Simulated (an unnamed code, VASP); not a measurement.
SnGeH: VASP beside the unnamed code

INCAR

```
SYSTEM = SnGeH
ALGO = Normal
DIPOL = 0.5 0.5 0.311
EDIFF = 1E-6
ENCUT = 410
GGA = PE
GGA_COMPAT = .False.
IDIPOL = 3
ISIF = 2
ISMEAR = 0
ISPIN = 2
IVDW = 12
LASPH = .True.
LCHARG = .False.
LDIPOL = .True.
LORBIT = 11
LREAL = .False.
LWAVE = .False.
MAGMOM = 0 0 1
NBANDS = 26
NELM = 200
NELMDL = -8
PREC = Accurate
SIGMA = 0.05
```

Contents of KPOINTS:

```
k-points
0
Gamma
  6 6 1
  0 0 0
```

POSCAR

```
SnGeH
1.0
    4.3384064002      0.0000000000      0.0000000000
   -2.1692032001      3.7571701546      0.0000000000
    0.0000000000      0.0000000000     18.1770937328
Ge Sn H
1 1 1
Direct
    0.3333333333      0.6666666667      0.2628084447
    0.6666666667      0.3333333333      0.2200571807
    1.2222222222      0.8888888889      0.4498570483
```

Input for the unnamed code:

```yaml
crystal:
  lattice:
    - [4.3384064002, 0.0, 0.0]
    - [-2.1692032001, 3.7571701546, 0.0]
    - [0.0, 0.0, 18.1770937328]
  atoms:
    - { symbol: Ge, position: [0.3333333333, 0.6666666667, 0.2628084447] }
    - { symbol: Sn, position: [0.6666666667, 0.3333333333, 0.2200571807] }
    - { symbol: H, position: [1.2222222222, 0.8888888889, 0.4498570483], spin: 1.0 }
basis:
  ecutwfc: 420
kpoints:
  mp_grid: { grid: [6, 6, 1] }
hamiltonian:
  xc: pbe
  pseudopotentials: { kind: paw, paw: { folder: soft_1 } }
  dispersion: d3bj
scf:
  occupations: { method: gaussian, width: 0.05 }
output:
  forces: true
  eigenvalues: true
  populations: true
magnetization:
  spin_polarized: true
efield:
  axis: 3
  dipole_correction: true
  ramp_width: 0.04
```

Alike in both runs: task single point; functional PBE; dispersion D3(BJ); k mesh 6 × 6 × 1; occupations gaussian, width 0.05 eV; collinear spin.

|  | VASP | unnamed code |
| --- | --- | --- |
| version | VASP 6.6.1 | unnamed code |
| potentials or method | VASP PAW PBE potentials, release 64 (Ge_d, Sn_d, H) | scalar-relativistic, plane waves, PAW |
| plane-wave cutoff (eV) | 410 | 420 |
| valence electrons in the cell | 29 | 29 |

|  | VASP | unnamed code | unnamed code less VASP |
| --- | --- | --- | --- |
| gap on the k mesh at the Fermi level (eV) | 0.15 | 0.15 | +0.001 |
| least direct gap on the mesh (eV) | 0.15 | 0.15 | +0.001 |
| rms of the force components (eV/Å) | 0.020 | 0.020 | -0.0007 |
| net moment per atom (μB) | 0.33 | 0.33 | 0.000 |
| size of the moment on the site where the two differ most (μB) | 0.38 | 0.93 | +0.548 |

Site moments also hang on the region over which each program counts them. Atom by atom the forces differ by 0.001 eV/Å (rms over components). The unnamed code's warnings: stability check not made.

How long it took:

- unnamed code: 39 s of wall time on 1 thread of an Arm Neoverse V1, started by `dft run input.yaml --threads 1 --pin off --max-ram 3072MiB --backend cpu --events-out ev --progress --plain --runs-dir out`.

Each time is that of a single run on a host shared with other jobs, which can slow it. A run may also have computed things that aren't shown. The unnamed code was a development build. These times show the scale of the cost.
